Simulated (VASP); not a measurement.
Set up this calculation in VASP 6.6.1, as the native input.

```yaml
Task: single point
Functional: r2SCAN
Potentials_or_basis: VASP PAW PBE potentials, release 64 (P, Ga_d, Sb)
Cutoff: 520 eV
k_mesh: 6 × 6 × 6
Occupations: gaussian, width 0.01 eV
Spin: no spin polarisation
Dipole_correction: no
Further_INCAR_settings: ALGO = Normal; EDIFF = 1e-06; NBANDS = 46
```

Ga4SbP3:

```
P Ga Sb
1.0
    -2.81092    2.81092    5.60626
     2.81092   -2.81092    5.60626
     2.81092    2.81092   -5.60626
P Ga Sb
3 4 1
Direct
  0.25000 0.75000 0.50000
  0.50000 0.50000 0.00000
  0.75000 0.25000 0.50000
  0.86367 0.39893 0.00000
  0.13633 0.13633 0.53527
  0.39893 0.86367 0.00000
  0.60107 0.60107 0.46473
  0.00000 0.00000 0.00000
```

One way to write it, as run:

POSCAR

```
Ga4SbP3
1.0
   -2.8109217451      2.8109217451      5.6062601124
    2.8109217451     -2.8109217451      5.6062601124
    2.8109217451      2.8109217451     -5.6062601124
P Ga Sb
3 4 1
Direct
    0.2500000000      0.7500000000      0.5000000000
    0.5000000000      0.5000000000      0.0000000000
    0.7500000000      0.2500000000      0.5000000000
    0.8636678462      0.3989348045      0.0000000000
    0.1363321538      0.1363321538      0.5352669583
    0.3989348045      0.8636678462      0.0000000000
    0.6010651955      0.6010651955      0.4647330417
    0.0000000000      0.0000000000      0.0000000000
```

INCAR.step1

```
SYSTEM = Ga4SbP3
PREC = Accurate
ENCUT = 520
ISMEAR = 0
SIGMA = 0.01
LREAL = .FALSE.
LASPH = .TRUE.
NELM = 80
NBANDS = 46
GGA = PE
ALGO = Normal
EDIFF = 1E-4
LWAVE = .TRUE.
LCHARG = .FALSE.
```

INCAR.step2

```
SYSTEM = Ga4SbP3
PREC = Accurate
ENCUT = 520
EDIFF = 1E-6
ISMEAR = 0
SIGMA = 0.01
LREAL = .FALSE.
LASPH = .TRUE.
NELM = 80
ALGO = Normal
ISIF = 2
LWAVE = .FALSE.
LCHARG = .FALSE.
METAGGA = R2SCAN
LMIXTAU = .TRUE.
NBANDS = 46
ISTART = 1
```

KPOINTS

```
Automatic mesh
0
G
  6 6 6
  0 0 0
```

Potentials or basis: VASP PAW PBE potentials, release 64 (P, Ga_d, Sb).

The run is started by

```sh
$ cat potpaw_PBE.64/P/POTCAR potpaw_PBE.64/Ga_d/POTCAR potpaw_PBE.64/Sb/POTCAR > POTCAR
$ cp INCAR.step1 INCAR
$ mpirun -np 1 vasp_std > vasp.out
$ cp INCAR.step2 INCAR
$ mpirun -np 1 vasp_std > vasp.out
```

Results of the run:

* Pressure: 0.0 GPa
* Largest force: 0.009 eV/Å
* Band gap on the k mesh: 1.24 eV

Caveat: the PAW data sets were made with another functional, which shifts forces and pressure a little; spin-orbit coupling is left out, which moves the levels of the heavy elements.

Wall time 50 min on 1 thread of AMD EPYC 7R43 64-Core Processor (Zen 3), with other jobs on the host, peak memory 0.51 GiB.
